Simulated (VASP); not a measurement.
Set up this calculation in VASP 6.6.1, as the native input.

```
Task                   : single point
Functional             : PBE
Potentials or basis    : VASP PAW PBE potentials, release 64 (Mg, Te)
Cutoff                 : 600 eV
k mesh                 : 3 × 3 × 3
Occupations            : gaussian, width 0.2 eV
Spin                   : no spin polarisation
Dipole correction      : no
Further INCAR settings : ALGO = Normal; EDIFF = 1e-06; NBANDS = 24
```

The structure of Mg5Te3 lies in POSCAR:

```
Mg5Te3
1.0
   -3.4576605070      3.4576605070      4.1618645372
    3.4576605070     -3.4576605070      4.1618645372
    3.4576605070      3.4576605070     -4.1618645372
Mg Te
5 3
Direct
    0.5000000000      0.5000000000      0.5000000000
    0.0000000000      0.0000000000      0.5000000000
    0.5000000000      0.0000000000      0.0000000000
    0.0000000000      0.5000000000      0.0000000000
    0.0000000000      0.0000000000      0.0000000000
    0.5000000000      0.0000000000      0.5000000000
    0.0000000000      0.5000000000      0.5000000000
    0.5000000000      0.5000000000      0.0000000000
```

The cell was generated, and may not be a known phase.

One way to write it, as run:

INCAR

```
SYSTEM = Mg5Te3
PREC = Accurate
ENCUT = 600
EDIFF = 1E-6
ISMEAR = 0
SIGMA = 0.2
LREAL = .FALSE.
LASPH = .TRUE.
NELM = 120
ALGO = Normal
ISIF = 2
LWAVE = .FALSE.
LCHARG = .FALSE.
GGA = PE
NBANDS = 24
GGA_COMPAT = .FALSE.
```

KPOINTS

```
regular mesh
0
G
  3 3 3
  0 0 0
```

Potentials or basis: VASP PAW PBE potentials, release 64 (Mg, Te).

Launch:

```bash
$ cat potpaw_PBE.64/Mg/POTCAR potpaw_PBE.64/Te/POTCAR > POTCAR
$ mpirun -np 1 vasp_std > vasp.out
```

It gave:

```
Pressure               : 0.1 GPa
Band gap on the k mesh : zero (bands 14 and 15 overlap by 0.43 eV)
```

Caveat: the k points lie up to 0.39 Å⁻¹ apart; semilocal functionals underestimate gaps, and a narrow one can read as zero; spin-orbit coupling is left out, which moves the levels of the heavy elements.

Wall time 64 s on 1 thread of Intel Xeon 8481C, on a shared host, peak memory 0.38 GiB.
